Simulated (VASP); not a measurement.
# PtS2 in VASP: further runs

Runs on PtS2. Level: PBE+D3(BJ). Tasks: single point.

All numbers are computed with VASP 6.6.1; they aren't measurements. Logs are shortened: lines on timing, memory, paths and dates and some standing lists are left out, and cuts for length are marked.

## Step 1: The cell of the first run

The cell holds a slab with vacuum, 3 atoms: a = 3.600 Å, b = 3.600 Å, c = 32.000 Å, α = 90.00°, β = 90.00°, γ = 120.00°.

## Step 2: Single point, PBE+D3(BJ)

INCAR reads:

```
SYSTEM = PtS2
  PREC = Accurate
  ENCUT = 400
  EDIFF = 1E-6
  ISMEAR = 0
  SIGMA = 0.1
  LREAL = .FALSE.
  LASPH = .TRUE.
  NELM = 120
  ALGO = Normal
  ISIF = 2
  LWAVE = .FALSE.
  LCHARG = .FALSE.
  LDIPOL = .TRUE.
  IDIPOL = 3
  DIPOL = 0.5 0.5 0.500
  GGA = PE
  IVDW = 12
  NBANDS = 18
  GGA_COMPAT = .FALSE.
  NELMDL = -8
```

KPOINTS reads:

```
regular mesh
0
G
  15 15 1
  0 0 0
```

POSCAR reads:

```
PtS2
1.0
    3.6000000000      0.0000000000      0.0000000000
   -1.8000000000      3.1176914536      0.0000000000
    0.0000000000      0.0000000000     32.0000000000
Pt S
1 2
Direct
    0.0000000000      0.0000000000      0.5000000000
    0.3333333333      0.6666666667      0.5462031250
    0.3333333333      0.6666666667      0.4537968750
```

Potentials or basis: VASP PAW PBE potentials, release 64 (Pt, S).

Run with:

```console
> cat potpaw_PBE.64/Pt/POTCAR potpaw_PBE.64/S/POTCAR > POTCAR
> mpirun -np 1 vasp_std > vasp.out
```

OUTCAR:

```text
SYSTEM = PtS2
   PREC = Accurate
   ENCUT = 400
   EDIFF = 1E-6
   ISMEAR = 0
   LREAL = .FALSE.
   LASPH = .TRUE.
   NELM = 120
   ISIF = 2
   GGA = PE
   IVDW = 12
   NELMDL = -8
 IVDW          = 12

 ion  position               nearest neighbor table
   1  0.000  0.000  0.500-   2 2.55   3 2.55   2 2.55   3 2.55   2 2.55   3 2.55
   2  0.333  0.667  0.546-   1 2.55   1 2.55   1 2.55
   3  0.333  0.667  0.454-   1 2.55   1 2.55   1 2.55

  LATTYP: Found a hexagonal cell.
 ALAT       =     3.6000000000
 C/A-ratio  =     8.8888888889

  Lattice vectors:

 A1 = (   3.6000000000,   0.0000000000,   0.0000000000)
 A2 = (  -1.8000000000,   3.1176914536,   0.0000000000)
 A3 = (   0.0000000000,   0.0000000000,  32.0000000000)

Analysis of symmetry for initial positions (statically):
=====================================================================
 Subroutine PRICEL returns:
 Original cell was already a primitive cell.

 Routine SETGRP: Setting up the symmetry group for a
 hexagonal supercell.

 Subroutine GETGRP returns: Found 12 space group operations
 (whereof 12 operations were pure point group operations)
 out of a pool of 24 trial point group operations.

The static configuration has the point symmetry D_3h.

Analysis of symmetry for dynamics (positions and initial velocities):
=====================================================================
 Subroutine PRICEL returns:
 Original cell was already a primitive cell.

 Routine SETGRP: Setting up the symmetry group for a
 hexagonal supercell.

 Subroutine GETGRP returns: Found 12 space group operations
 (whereof 12 operations were pure point group operations)
 out of a pool of 24 trial point group operations.

The dynamic configuration has the point symmetry D_3h.

 Subroutine INISYM returns: Found 12 space group operations
 (whereof 12 operations are pure point group operations),
 and found     1 'primitive' translations

----------------------------------------------------------------------------------------

                                     Primitive cell

  volume of cell :     359.1581

  direct lattice vectors                    reciprocal lattice vectors
     3.600000000  0.000000000  0.000000000     0.277777778  0.160375075  0.000000000
    -1.800000000  3.117691454  0.000000000     0.000000000  0.320750150  0.000000000
     0.000000000  0.000000000 32.000000000     0.000000000  0.000000000  0.031250000

  length of vectors
     3.600000000  3.600000000 32.000000000     0.320750150  0.320750150  0.031250000

  position of ions in fractional coordinates (direct lattice)
     0.000000000  0.000000000  0.500000000
     0.333333333  0.666666667  0.546203125
     0.333333333  0.666666667  0.453796875

  ion indices of the primitive-cell ions
   primitive index   ion index
                 1           1
                 2           2
                 3           3

----------------------------------------------------------------------------------------

 KPOINTS: regular mesh

Automatic generation of k-mesh.
 Grid dimensions read from file:
 generate k-points for:   15   15    1

 Generating k-lattice:

  Cartesian coordinates                     Fractional coordinates (reciprocal lattice)
     0.018518519  0.010691672  0.000000000     0.066666667  0.000000000  0.000000000
     0.000000000  0.021383343  0.000000000     0.000000000  0.066666667  0.000000000
     0.000000000  0.000000000  0.031250000     0.000000000  0.000000000  1.000000000

  Length of vectors
     0.021383343  0.021383343  0.031250000

  Shift w.r.t. Gamma in fractional coordinates (k-lattice)
     0.000000000  0.000000000  0.000000000

 Subroutine IBZKPT returns following result:
 ===========================================

 Found     27 irreducible k-points:

 Following reciprocal coordinates:
            Coordinates               Weight
  0.000000  0.000000  0.000000      1.000000
  0.066667  0.000000  0.000000      6.000000
  0.133333 -0.000000  0.000000      6.000000
  0.200000  0.000000  0.000000      6.000000
  0.266667 -0.000000  0.000000      6.000000
  0.333333  0.000000  0.000000      6.000000
[... 16 lines left out ...]
  0.333333  0.200000  0.000000     12.000000
  0.400000  0.200000  0.000000      6.000000
 [... further k-points ...]
   k-points           NKPTS =     27   k-points in BZ     NKDIM =     27   number of bands    NBANDS=     18
   number of dos      NEDOS =    301   number of ions     NIONS =      3
   total plane-waves  NPLWV = 120960
   dimension x,y,z NGX =    24 NGY =   24 NGZ =  210
   dimension x,y,z NGXF=    48 NGYF=   48 NGZF=  420
   ions per type =               1   2
   NGX,Y,Z   is equivalent  to a cutoff of  11.08, 11.08, 10.91 a.u.
   NGXF,Y,Z  is equivalent  to a cutoff of  22.17, 22.17, 21.82 a.u.
 SYSTEM =  PtS2
   PREC   = accura    normal or accurate (medium, high low for compatibility)
   ISTART =      0    job   : 0-new  1-cont  2-samecut
   ICHARG =      2    charge: 1-file 2-atom 10-const
   ISPIN  =      1    spin polarized calculation?
   LNONCOLLINEAR =      F non collinear calculations
   LSORBIT =      F    spin-orbit coupling
   LASPH  =      T    aspherical Exc in radial PAW
   ENCUT  =  400.0 eV  29.40 Ry    5.42 a.u.   5.87  5.87 52.18*2*pi/ulx,y,z
   NELM   =    120;   NELMIN=  2; NELMDL= -8     # of ELM steps
   EDIFF  = 0.1E-05   stopping-criterion for ELM
   LREAL  =      F    real-space projection
   EDIFFG = 0.1E-04   stopping-criterion for IOM
   NSW    =      0    number of steps for IOM
   IBRION =     -1    ionic relax: 0-MD 1-quasi-New 2-CG
   NFREE  =      0    steps in history (QN), initial steepest desc. (CG)
   ISIF   =      2    stress and relaxation
   ISYM   =      2    0-nonsym 1-usesym 2-fastsym
   POTIM  = 0.5000    time-step for ionic-motion
   TEBEG  =    0.0;   TEEND  =   0.0 temperature during run
   PSTRESS=    0.0 pullay stress
   NELECT =      22.0000    total number of electrons
   NUPDOWN=      -1.0000    fix difference up-down
   EMIN   =  10.00;   EMAX   =-10.00  energy-range for DOS
   EFERMI =   0.00;   METHOD = LEGACY
   ISMEAR =     0;   SIGMA  =   0.10  broadening in eV -4-tet -1-fermi 0-gaus
   EFERMI_NEDOS =   21; number of points for ismear=-14 and -15
   IALGO  =     38    algorithm
   IMIX   =      4    mixing-type and parameters
     AMIX     =   0.40;   BMIX     =  1.00
     AMIX_MAG =   1.60;   BMIX_MAG =  1.00
  volume/ion in A,a.u.               =     119.72       807.91
  Fermi-wavevector in a.u.,A,eV,Ry     =   0.645338  1.219512  5.666296  0.416461
  Thomas-Fermi vector in A             =   1.712961
   LORBIT       =      0    0 simple, 1 ext, 2 COOP (PROOUT), +10 PAW based schemes
   GGA     = PE    functional components
   LHFCALC =     F    Hartree Fock is set to
   AEXX    =    0.0000 exact exchange contribution
   IVDW    =    12    specifies the selected vdW correction
   LEPSILON=     F    determine dielectric tensor
   LRPA    =     F    only Hartree local field effects (RPA)
 non-spin polarized calculation
 Gauss-broadening in eV      SIGMA  =   0.10
  energy-cutoff  :      400.00
  volume of cell :      359.16
 maximum number of plane-waves:      6560
 NGX is ok and might be reduce to    24
   NGX = 11   NGY = 11   NGZ =105

 dipolmoment           0.000000      0.000000      0.000000 electrons x Angstroem

 number of electron      21.9999993 magnetization

 dipolmoment           0.000000      0.000000     -0.000000 electrons x Angstroem

 Free energy of the ion-electron system (eV)
  ---------------------------------------------------
  ext. energy  EPLUGINS =         0.00000000
  ---------------------------------------------------
  free energy    TOTEN  =       -13.36959691 eV

  energy without entropy =      -13.35525552  energy(sigma->0) =      -13.36242621

 E-fermi :  -3.5568     XC(G=0):  -2.1511

 val. band max:       -3.5640588099   @ k =   0.0667   0.0667   0.0000
 cond. band min:      -3.4918586355   @ k =   0.1333   0.0667   0.0000
 fundamental gap:      0.0722001744
 Fermi energy:        -3.5567835837

 k-point     1 :       0.0000    0.0000    0.0000
  band No.  band energies     occupation
      1     -17.6524      2.00000
      2     -16.2501      2.00000
      3      -9.2963      2.00000
      4      -7.9675      2.00000
      5      -7.9675      2.00000
      6      -7.4441      2.00000
[... 10 lines left out ...]
     17       1.9088      0.00000
     18       2.1537      0.00000

 k-point     2 :       0.0667    0.0000    0.0000
  band No.  band energies     occupation
      1     -17.6151      2.00000
      2     -16.2344      2.00000
      3      -9.2496      2.00000
      4      -8.0356      2.00000
      5      -7.9268      2.00000
      6      -7.4847      2.00000
[... 10 lines left out ...]
     17       1.9765      0.00000
     18       2.2313      0.00000

 k-point     3 :       0.1333   -0.0000    0.0000
  band No.  band energies     occupation
      1     -17.5070      2.00000
      2     -16.1895      2.00000
      3      -9.1193      2.00000
      4      -8.2168      2.00000
      5      -7.8070      2.00000
      6      -7.5937      2.00000
[... 10 lines left out ...]
     17       2.1783      0.00000
     18       2.4480      0.00000

 k-point     4 :       0.2000    0.0000    0.0000
  band No.  band energies     occupation
      1     -17.3409      2.00000
      2     -16.1214      2.00000
      3      -8.9575      2.00000
      4      -8.4334      2.00000
      5      -7.7430      2.00000
      6      -7.7387      2.00000
[... 375 lines left out ...]
      4      -8.7217      2.00000
      5      -8.2093      2.00000
      6      -7.5081      2.00000
[... 10 lines left out ...]
     17       3.6720      0.00000
     18       4.4054      0.00000

 k-point    23 :       0.3333    0.2000    0.0000
  band No.  band energies     occupation
      1     -16.6065      2.00000
      2     -15.8281      2.00000
      3      -9.1918      2.00000
      4      -8.8819      2.00000
      5      -8.1675      2.00000
      6      -7.3865      2.00000
[... 10 lines left out ...]
     17       4.2195      0.00000
     18       4.5532      0.00000

 k-point    24 :       0.4000    0.2000    0.0000
  band No.  band energies     occupation
      1     -16.5649      2.00000
      2     -15.8119      2.00000
      3      -9.2049      2.00000
      4      -8.9381      2.00000
      5      -8.1706      2.00000
      6      -7.3281      2.00000
[... 10 lines left out ...]
     17       4.4827      0.00000
     18       4.5688      0.00000

 [... further k-points ...]

------------------------ aborting loop because EDIFF is reached ----------------------------------------

 vacuum level on the upper side and lower side of the slab       (xc-potential included)        -0.109        -0.109

 Edisp (eV)   -0.75865

 E8    (eV) :    -0.3256

  FORCE on cell =-STRESS in cart. coord.  units (eV):
  Direction    XX          YY          ZZ          XY          YZ          ZX
  --------------------------------------------------------------------------------------
  -------------------------------------------------------------------------------------
  Total      -5.14730    -5.14730    -4.50991     0.00000    -0.00000     0.00000
  in kB     -22.96171   -22.96171   -20.11838     0.00000    -0.00000     0.00000
  external pressure =      -22.01 kB  Pullay stress =        0.00 kB

 VOLUME and BASIS-vectors are now :
 -----------------------------------------------------------------------------
  energy-cutoff  :      400.00
  volume of cell :      359.16
      direct lattice vectors                 reciprocal lattice vectors
     3.600000000  0.000000000  0.000000000     0.277777778  0.160375075  0.000000000
    -1.800000000  3.117691454  0.000000000     0.000000000  0.320750150  0.000000000
     0.000000000  0.000000000 32.000000000     0.000000000  0.000000000  0.031250000

 POSITION                                       TOTAL-FORCE (eV/Angst)
 -----------------------------------------------------------------------------------
      0.00000      0.00000     16.00000         0.000000     -0.000000      0.000000
     -0.00000      2.07846     17.47850        -0.000000      0.000000     -1.517095
     -0.00000      2.07846     14.52150        -0.000000     -0.000000      1.517095
 -----------------------------------------------------------------------------------
    total drift:                                0.000000     -0.000000     -0.000000

  FREE ENERGIE OF THE ION-ELECTRON SYSTEM (eV)
  ---------------------------------------------------
  free  energy   TOTEN  =       -14.1282451759 eV

  energy  without entropy=      -14.1139037861  energy(sigma->0) =      -14.12107448

 vacuum level on the upper side and lower side of the slab         1.784         1.784
```

It took 3.5 min on 1 thread of Intel Xeon 8481C, shared host; peak memory 0.38 GiB.

Results:

```
Free energy                : -14.1282 eV
Largest force              : 1.517 eV/Å
Band gap on the k mesh     : zero (bands 11 and 12 overlap by 0.53 eV)
Dispersion energy per atom : -0.253 eV
```

Forces in eV/Å, atoms in the order of the input:
```
Pt   0.000  0.000  0.000
S    0.000  0.000 -1.517
S    0.000  0.000  1.517
```

Levels at points of the mesh, in eV from the Fermi level:
```
           k point  band 9  band 10  band 11  band 12  band 13  band 14
(0.00, 0.00, 0.00)   -1.46     0.29     0.29     0.56     0.56     2.93
```

Caveat: spin-orbit coupling is left out, which moves the levels of the heavy elements.

## Step 3: Single point, PBE+D3(BJ)

This run uses another cell than the first one.

INCAR reads:

```
  PREC = Accurate
  ENCUT = 400
  EDIFF = 1E-6
  ISMEAR = 0
  SIGMA = 0.1
  LREAL = F
  LASPH = T
  NELM = 120
  ALGO = Normal
  ISIF = 2
  LWAVE = F
  LCHARG = T
  LDIPOL = T
  IDIPOL = 3
  DIPOL = 0.5 0.5 0.500
  GGA = PE
  IVDW = 12
  LELF = T
  LVHAR = T
  LVACPOTAV = T
  NBANDS = 18
  GGA_COMPAT = F
  NELMDL = -8
```

KPOINTS reads:

```
Automatic mesh
0
Gamma
  15 15 1
```

POSCAR reads:

```
PtS2
1.0
    3.5430000000      0.0000000000      0.0000000000
   -1.7715000000      3.0683280056      0.0000000000
    0.0000000000      0.0000000000     32.0000000000
Pt S
1 2
Direct
    0.0000000000      0.0000000000      0.5000000000
    0.3333333333      0.6666666667      0.5452500000
    0.3333333333      0.6666666667      0.4547500000
```

Potentials or basis: VASP PAW PBE potentials, release 64 (Pt, S).

Run with:

```console
> cat potpaw_PBE.64/Pt/POTCAR potpaw_PBE.64/S/POTCAR > POTCAR
> mpirun -np 1 vasp_std > vasp.out
```

Wall time 3.1 min (1 thread of Intel Xeon 8481C, shared host); peak memory 0.4 GiB.

Results (log left out):

```yaml
Free_energy: -14.3457 eV
Largest_force: 1.028 eV/Å
Band_gap_on_the_k_mesh: zero (bands 11 and 12 overlap by 0.57 eV)
Dispersion_energy_per_atom: -0.263 eV
```

Forces in eV/Å, atoms in the order of the input:
```
Pt   0.000  0.000  0.000
S    0.000  0.000 -1.028
S    0.000  0.000  1.028
```

Levels at points of the mesh, in eV from the Fermi level:
```
           k point  band 8  band 9  band 10  band 11  band 12  band 13  band 14  band 15
(0.00, 0.00, 0.00)   -2.28   -1.55     0.31     0.31     0.62     0.62     3.03     4.89
```

Caveat: spin-orbit coupling is left out, which moves the levels of the heavy elements.

The gap in the log of VASP goes by the Fermi energy; the results here count the filled bands.